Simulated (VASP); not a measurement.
# MnSb (Fm-3m) in VASP: settings compared

Aim: see how the results for MnSb move with the level of theory and the settings. Levels: PBE, r2SCAN. Tasks: single point.

Everything below comes from runs of VASP 6.6.1. Logs are shortened: lines on timing, memory, paths and dates and some standing lists are left out, and cuts for length are marked.

## Step 1: The cell of the first run

Symmetry: Fm-3m, No. 225, cubic system. Conventional cell: a = 5.244 Å, b = 5.244 Å, c = 5.244 Å, α = 90.00°, β = 90.00°, γ = 90.00°. Within 3.5 Å of Mn (site symmetry m-3m) lie 6 Sb at 2.62 Å. Sb (site symmetry m-3m) has 6 Mn at 2.62 Å within 3.5 Å.

## Step 2: Single point, PBE

File INCAR:

```
PREC = Accurate
ENCUT = 520
EDIFF = 1E-6
ISMEAR = 0
SIGMA = 0.1
LREAL = False
LASPH = True
NELM = 100
ALGO = Normal
ISIF = 2
LWAVE = False
LCHARG = False
GGA = PE
NBANDS = 16
```

File KPOINTS:

```
regular mesh
0
Gamma
  14 14 14
```

File POSCAR:

```
MnSb
1.0
    0.0000000000      2.6222035439      2.6222035439
    2.6222035439      0.0000000000      2.6222035439
    2.6222035439      2.6222035439      0.0000000000
Mn Sb
1 1
Direct
    0.0000000000      0.0000000000      0.0000000000
    0.5000000000      0.5000000000      0.5000000000
```

Potentials or basis: VASP PAW PBE potentials, release 64 (Mn_pv, Sb).

The run is started by

```bash
$ cat potpaw_PBE.64/Mn_pv/POTCAR potpaw_PBE.64/Sb/POTCAR > POTCAR
$ mpirun -np 1 vasp_std > vasp.out
```

OUTCAR:

```text
PREC = Accurate
   ENCUT = 520
   EDIFF = 1E-6
   ISMEAR = 0
   LREAL = False
   LASPH = True
   NELM = 100
   ISIF = 2
   GGA = PE

 ion  position               nearest neighbor table
   1  0.000  0.000  0.000-   2 2.62   2 2.62   2 2.62   2 2.62   2 2.62   2 2.62
   2  0.500  0.500  0.500-   1 2.62   1 2.62   1 2.62   1 2.62   1 2.62   1 2.62

  LATTYP: Found a face centered cubic cell.
 ALAT       =     5.2444070878

  Lattice vectors:

 A1 = (   0.0000000000,   2.6222035439,   2.6222035439)
 A2 = (   2.6222035439,   0.0000000000,   2.6222035439)
 A3 = (   2.6222035439,   2.6222035439,   0.0000000000)

Analysis of symmetry for initial positions (statically):
=====================================================================
 Subroutine PRICEL returns:
 Original cell was already a primitive cell.

 Routine SETGRP: Setting up the symmetry group for a
 face centered cubic supercell.

 Subroutine GETGRP returns: Found 48 space group operations
 (whereof 48 operations were pure point group operations)
 out of a pool of 48 trial point group operations.

The static configuration has the point symmetry O_h .

Analysis of symmetry for dynamics (positions and initial velocities):
=====================================================================
 Subroutine PRICEL returns:
 Original cell was already a primitive cell.

 Routine SETGRP: Setting up the symmetry group for a
 face centered cubic supercell.

 Subroutine GETGRP returns: Found 48 space group operations
 (whereof 48 operations were pure point group operations)
 out of a pool of 48 trial point group operations.

The dynamic configuration has the point symmetry O_h .

 Subroutine INISYM returns: Found 48 space group operations
 (whereof 48 operations are pure point group operations),
 and found     1 'primitive' translations

----------------------------------------------------------------------------------------

                                     Primitive cell

  volume of cell :      36.0603

  direct lattice vectors                    reciprocal lattice vectors
     0.000000000  2.622203544  2.622203544    -0.190679324  0.190679324  0.190679324
     2.622203544  0.000000000  2.622203544     0.190679324 -0.190679324  0.190679324
     2.622203544  2.622203544  0.000000000     0.190679324  0.190679324 -0.190679324

  length of vectors
     3.708355815  3.708355815  3.708355815     0.330266278  0.330266278  0.330266278

  position of ions in fractional coordinates (direct lattice)
     0.000000000  0.000000000  0.000000000
     0.500000000  0.500000000  0.500000000

  ion indices of the primitive-cell ions
   primitive index   ion index
                 1           1
                 2           2

----------------------------------------------------------------------------------------

 KPOINTS: regular mesh

Automatic generation of k-mesh.
 Grid dimensions read from file:
 generate k-points for:   14   14   14

 Generating k-lattice:

  Cartesian coordinates                     Fractional coordinates (reciprocal lattice)
    -0.013619952  0.013619952  0.013619952     0.071428571  0.000000000  0.000000000
     0.013619952 -0.013619952  0.013619952     0.000000000  0.071428571  0.000000000
     0.013619952  0.013619952 -0.013619952     0.000000000  0.000000000  0.071428571

  Length of vectors
     0.023590448  0.023590448  0.023590448

  Shift w.r.t. Gamma in fractional coordinates (k-lattice)
     0.000000000  0.000000000  0.000000000

 Subroutine IBZKPT returns following result:
 ===========================================

 Found    104 irreducible k-points:

 Following reciprocal coordinates:
            Coordinates               Weight
  0.000000  0.000000  0.000000      1.000000
  0.071429  0.000000  0.000000      8.000000
  0.142857  0.000000  0.000000      8.000000
  0.214286  0.000000  0.000000      8.000000
  0.285714  0.000000  0.000000      8.000000
  0.357143  0.000000  0.000000      8.000000
[... 16 lines left out ...]
  0.214286  0.142857  0.000000     24.000000
  0.285714  0.142857  0.000000     24.000000
 [... further k-points ...]
   k-points           NKPTS =    104   k-points in BZ     NKDIM =    104   number of bands    NBANDS=     16
   number of dos      NEDOS =    301   number of ions     NIONS =      2
   total plane-waves  NPLWV =  21952
   dimension x,y,z NGX =    28 NGY =   28 NGZ =   28
   dimension x,y,z NGXF=    56 NGYF=   56 NGZF=   56
   ions per type =               1   1
   NGX,Y,Z   is equivalent  to a cutoff of  12.55, 12.55, 12.55 a.u.
   NGXF,Y,Z  is equivalent  to a cutoff of  25.10, 25.10, 25.10 a.u.
 SYSTEM =  unknown system
   PREC   = accura    normal or accurate (medium, high low for compatibility)
   ISTART =      0    job   : 0-new  1-cont  2-samecut
   ICHARG =      2    charge: 1-file 2-atom 10-const
   ISPIN  =      1    spin polarized calculation?
   LNONCOLLINEAR =      F non collinear calculations
   LSORBIT =      F    spin-orbit coupling
   LASPH  =      T    aspherical Exc in radial PAW
   ENCUT  =  520.0 eV  38.22 Ry    6.18 a.u.   6.90  6.90  6.90*2*pi/ulx,y,z
   NELM   =    100;   NELMIN=  2; NELMDL= -5     # of ELM steps
   EDIFF  = 0.1E-05   stopping-criterion for ELM
   LREAL  =      F    real-space projection
   EDIFFG = 0.1E-04   stopping-criterion for IOM
   NSW    =      0    number of steps for IOM
   IBRION =     -1    ionic relax: 0-MD 1-quasi-New 2-CG
   NFREE  =      0    steps in history (QN), initial steepest desc. (CG)
   ISIF   =      2    stress and relaxation
   ISYM   =      2    0-nonsym 1-usesym 2-fastsym
   POTIM  = 0.5000    time-step for ionic-motion
   TEBEG  =    0.0;   TEEND  =   0.0 temperature during run
   PSTRESS=    0.0 pullay stress
   NELECT =      18.0000    total number of electrons
   NUPDOWN=      -1.0000    fix difference up-down
   EMIN   =  10.00;   EMAX   =-10.00  energy-range for DOS
   EFERMI =   0.00;   METHOD = LEGACY
   ISMEAR =     0;   SIGMA  =   0.10  broadening in eV -4-tet -1-fermi 0-gaus
   EFERMI_NEDOS =   21; number of points for ismear=-14 and -15
   IALGO  =     38    algorithm
   IMIX   =      4    mixing-type and parameters
     AMIX     =   0.40;   BMIX     =  1.00
     AMIX_MAG =   1.60;   BMIX_MAG =  1.00
  volume/ion in A,a.u.               =      18.03       121.67
  Fermi-wavevector in a.u.,A,eV,Ry     =   1.298641  2.454077 22.945813  1.686470
  Thomas-Fermi vector in A             =   2.429957
   LORBIT       =      0    0 simple, 1 ext, 2 COOP (PROOUT), +10 PAW based schemes
   GGA     = PE    functional components
   LHFCALC =     F    Hartree Fock is set to
   AEXX    =    0.0000 exact exchange contribution
   IVDW    =     0    specifies the selected vdW correction
   LEPSILON=     F    determine dielectric tensor
   LRPA    =     F    only Hartree local field effects (RPA)
 non-spin polarized calculation
 Gauss-broadening in eV      SIGMA  =   0.10
  energy-cutoff  :      520.00
  volume of cell :       36.06
 maximum number of plane-waves:       984
   NGX = 13   NGY = 13   NGZ = 13

 number of electron      17.9999986 magnetization

 Free energy of the ion-electron system (eV)
  ---------------------------------------------------
  ext. energy  EPLUGINS =         0.00000000
  ---------------------------------------------------
  free energy    TOTEN  =       -11.72121493 eV

  energy without entropy =      -11.70205209  energy(sigma->0) =      -11.71163351

 E-fermi :   9.5183     XC(G=0): -11.5354

 val. band max:        9.5107604940   @ k =  -0.4286   0.4286   0.0000
 cond. band min:       9.5551608712   @ k =  -0.2857   0.5000   0.2143
 fundamental gap:      0.0444003772
 Fermi energy:         9.5183053776

 k-point     1 :       0.0000    0.0000    0.0000
  band No.  band energies     occupation
      1     -37.9910      2.00000
      2     -37.9910      2.00000
      3     -37.9910      2.00000
      4      -2.8782      2.00000
      5       8.5643      2.00000
      6       8.5643      2.00000
[... 8 lines left out ...]
     15      19.3356      0.00000
     16      19.3356      0.00000

 k-point     2 :       0.0714    0.0000    0.0000
  band No.  band energies     occupation
      1     -37.9916      2.00000
      2     -37.9910      2.00000
      3     -37.9910      2.00000
      4      -2.7964      2.00000
      5       8.4301      2.00000
      6       8.5326      2.00000
[... 8 lines left out ...]
     15      19.3315      0.00000
     16      19.3315      0.00000

 k-point     3 :       0.1429    0.0000    0.0000
  band No.  band energies     occupation
      1     -37.9930      2.00000
      2     -37.9909      2.00000
      3     -37.9909      2.00000
      4      -2.5534      2.00000
      5       7.9420      2.00000
      6       8.2361      2.00000
[... 8 lines left out ...]
     15      19.0102      0.00000
     16      19.0102      0.00000

 k-point     4 :       0.2143    0.0000    0.0000
  band No.  band energies     occupation
      1     -37.9951      2.00000
      2     -37.9908      2.00000
      3     -37.9908      2.00000
      4      -2.1567      2.00000
      5       6.9997      2.00000
      6       7.8345      2.00000
[... 8 lines left out ...]
     15      18.2065      0.00000
     16      19.5142      0.00000

 k-point     5 :       0.2857    0.0000    0.0000
  band No.  band energies     occupation
      1     -37.9975      2.00000
      2     -37.9907      2.00000
      3     -37.9907      2.00000
      4      -1.6237      2.00000
      5       5.7886      2.00000
      6       7.4640      2.00000
[... 8 lines left out ...]
     15      17.3437      0.00000
     16      19.6767      0.00000

 k-point     6 :       0.3571    0.0000    0.0000
  band No.  band energies     occupation
      1     -37.9996      2.00000
      2     -37.9905      2.00000
      3     -37.9905      2.00000
      4      -0.9948      2.00000
      5       4.5757      2.00000
      6       7.1755      2.00000
[... 8 lines left out ...]
     15      16.5693      0.00000
     16      19.6950      0.00000

 k-point     7 :       0.4286    0.0000    0.0000
  band No.  band energies     occupation
      1     -38.0010      2.00000
      2     -37.9905      2.00000
      3     -37.9905      2.00000
      4      -0.3815      2.00000
      5       3.5838      2.00000
      6       6.9942      2.00000
[... 8 lines left out ...]
     15      15.9594      0.00000
     16      19.6871      0.00000

 k-point     8 :       0.5000    0.0000    0.0000
  band No.  band energies     occupation
      1     -38.0016      2.00000
      2     -37.9904      2.00000
      3     -37.9904      2.00000
      4      -0.0831      2.00000
      5       3.1553      2.00000
      6       6.9325      2.00000
[... 8 lines left out ...]
     15      15.6870      0.00000
     16      19.6825      0.00000

 k-point     9 :       0.0714    0.0714    0.0000
  band No.  band energies     occupation
      1     -37.9913      2.00000
      2     -37.9912      2.00000
      3     -37.9912      2.00000
      4      -2.7694      2.00000
      5       8.4552      2.00000
      6       8.5083      2.00000
[... 8 lines left out ...]
     15      19.3549      0.00000
     16      19.3549      0.00000
[... 172 lines left out ...]
 k-point    19 :      -0.2143    0.0714    0.0000
  band No.  band energies     occupation
      1     -37.9958      2.00000
      2     -37.9916      2.00000
      3     -37.9903      2.00000
      4      -1.9263      2.00000
      5       6.5797      2.00000
      6       7.6204      2.00000
[... 8 lines left out ...]
     15      17.7881      0.00000
     16      20.2151      0.00000

 k-point    20 :      -0.1429    0.0714    0.0000
  band No.  band energies     occupation
      1     -37.9937      2.00000
      2     -37.9916      2.00000
      3     -37.9905      2.00000
      4      -2.3676      2.00000
      5       7.6026      2.00000
      6       7.9958      2.00000
[... 8 lines left out ...]
     15      18.4563      0.00000
     16      19.7068      0.00000

 k-point    21 :      -0.0714    0.0714    0.0000
  band No.  band energies     occupation
      1     -37.9922      2.00000
      2     -37.9914      2.00000
      3     -37.9908      2.00000
      4      -2.6612      2.00000
      5       8.2555      2.00000
      6       8.2945      2.00000
[... 8 lines left out ...]
     15      19.4166      0.00000
     16      19.5642      0.00000

 k-point    22 :       0.1429    0.1429    0.0000
  band No.  band energies     occupation
      1     -37.9921      2.00000
      2     -37.9918      2.00000
      3     -37.9918      2.00000
      4      -2.4496      2.00000
      5       7.6490      2.00000
      6       8.3642      2.00000
[... 8 lines left out ...]
     15      19.5974      0.00000
     16      19.5974      0.00000

 k-point    23 :       0.2143    0.1429    0.0000
  band No.  band energies     occupation
      1     -37.9937      2.00000
      2     -37.9920      2.00000
      3     -37.9915      2.00000
      4      -2.1636      2.00000
      5       7.1164      2.00000
      6       7.9714      2.00000
[... 8 lines left out ...]
     15      19.2837      0.00000
     16      19.6784      0.00000

 k-point    24 :       0.2857    0.1429    0.0000
  band No.  band energies     occupation
      1     -37.9958      2.00000
      2     -37.9921      2.00000
      3     -37.9913      2.00000
      4      -1.7344      2.00000
      5       6.3787      2.00000
      6       7.4623      2.00000
[... 8 lines left out ...]
     15      19.0790      0.00000
     16      19.3867      0.00000

 [... further k-points ...]

------------------------ aborting loop because EDIFF is reached ----------------------------------------

  FORCE on cell =-STRESS in cart. coord.  units (eV):
  Direction    XX          YY          ZZ          XY          YZ          ZX
  --------------------------------------------------------------------------------------
  -------------------------------------------------------------------------------------
  Total       -0.0421756     -0.0421756     -0.0421756     -0.0000000      0.0000000     -0.0000000
  in kB       -1.8738859     -1.8738859     -1.8738859     -0.0000000      0.0000000     -0.0000000
  external PRESSURE =      -1.8738859 kB  Pullay stress =       0.0000000 kB

 VOLUME and BASIS-vectors are now :
 -----------------------------------------------------------------------------
  energy-cutoff  :      520.00
  volume of cell :       36.06
      direct lattice vectors                 reciprocal lattice vectors
     0.000000000  2.622203544  2.622203544    -0.190679324  0.190679324  0.190679324
     2.622203544  0.000000000  2.622203544     0.190679324 -0.190679324  0.190679324
     2.622203544  2.622203544  0.000000000     0.190679324  0.190679324 -0.190679324

 POSITION                                       TOTAL-FORCE (eV/Angst)
 -----------------------------------------------------------------------------------
      0.00000      0.00000      0.00000         0.000000      0.000000     -0.000000
      2.62220      2.62220      2.62220         0.000000     -0.000000      0.000000
 -----------------------------------------------------------------------------------
    total drift:                               -0.000000     -0.000000      0.000000

  FREE ENERGIE OF THE ION-ELECTRON SYSTEM (eV)
  ---------------------------------------------------
  free  energy   TOTEN  =       -11.7212149306 eV

  energy  without entropy=      -11.7020520916  energy(sigma->0) =      -11.71163351
```

It took 34 s on 1 thread of Intel Xeon 6975P-C (Granite Rapids), shared host; peak memory 0.19 GiB.

What came out:

| Property | Result |
| --- | --- |
| Free energy | -11.7212 eV |
| Pressure | -0.2 GPa |
| Band gap on the k mesh | zero (filled and empty bands touch) |

Caveat: spin-orbit coupling is left out, which moves the levels of the heavy elements; the run has no spin polarisation. Spin polarisation is off, so any magnetic state and its effect on volume and gap are missing.

## Step 3: Single point, r2SCAN

This run uses another cell than the first one, of 21.83 Å³/atom.

File POSCAR:

```
MnSb
1.0
    0.0000000000      2.7950160000      2.7950160000
    2.7950160000      0.0000000000      2.7950160000
    2.7950160000      2.7950160000      0.0000000000
Mn Sb
1 1
Direct
    0.0000000000      0.0000000000      0.0000000000
    0.5000000000      0.5000000000      0.5000000000
```

File INCAR.step1:

```
SYSTEM = MnSb
  ALGO = Normal
  EDIFF = 1E-4
  ENCUT = 520
  GGA = PE
  ISMEAR = 0
  LASPH = .TRUE.
  LCHARG = .FALSE.
  LREAL = .FALSE.
  LWAVE = .TRUE.
  NBANDS = 16
  NELM = 80
  PREC = Accurate
  SIGMA = 0.1
```

File INCAR.step2:

```
SYSTEM = MnSb
  ALGO = Normal
  EDIFF = 1E-7
  ENCUT = 520
  ISIF = 2
  ISMEAR = 0
  ISTART = 1
  LASPH = .TRUE.
  LCHARG = .FALSE.
  LMIXTAU = .TRUE.
  LREAL = .FALSE.
  LWAVE = .FALSE.
  METAGGA = R2SCAN
  NBANDS = 16
  NELM = 80
  PREC = Accurate
  SIGMA = 0.1
```

File KPOINTS:

```
k-points
0
G
  14 14 14
  0 0 0
```

Potentials or basis: VASP PAW PBE potentials, release 64 (Mn_pv, Sb).

The run is started by

```bash
$ cat potpaw_PBE.64/Mn_pv/POTCAR potpaw_PBE.64/Sb/POTCAR > POTCAR
$ cp INCAR.step1 INCAR
$ mpirun -np 1 vasp_std > vasp.out
$ cp INCAR.step2 INCAR
$ mpirun -np 1 vasp_std > vasp.out
```

It took 3.6 min on 1 thread of Intel Xeon 6975P-C (Granite Rapids), shared host; peak memory 0.22 GiB.

It converged, with:

- Free energy: -38.0177 eV
- Pressure: -15.7 GPa
- Band gap on the k mesh: zero (filled and empty bands touch)

Levels at points of the mesh, in eV from the Fermi level:
```tsv
k point	band 7	band 8	band 9	band 10	band 11	band 12
(0.00, 0.00, 0.00)	-0.71	-0.44	-0.44	1.65	1.65	1.65
(0.50, 0.00, 0.00)	-2.12	-0.15	-0.15	0.08	3.99	3.99
(0.50, 0.50, 0.00)	-1.18	-1.18	-0.17	0.01	0.01	0.58
```

Caveat: the cell stands under tension; the PAW data sets were made with another functional, which shifts forces and pressure a little; spin-orbit coupling is left out, which moves the levels of the heavy elements; the run has no spin polarisation.
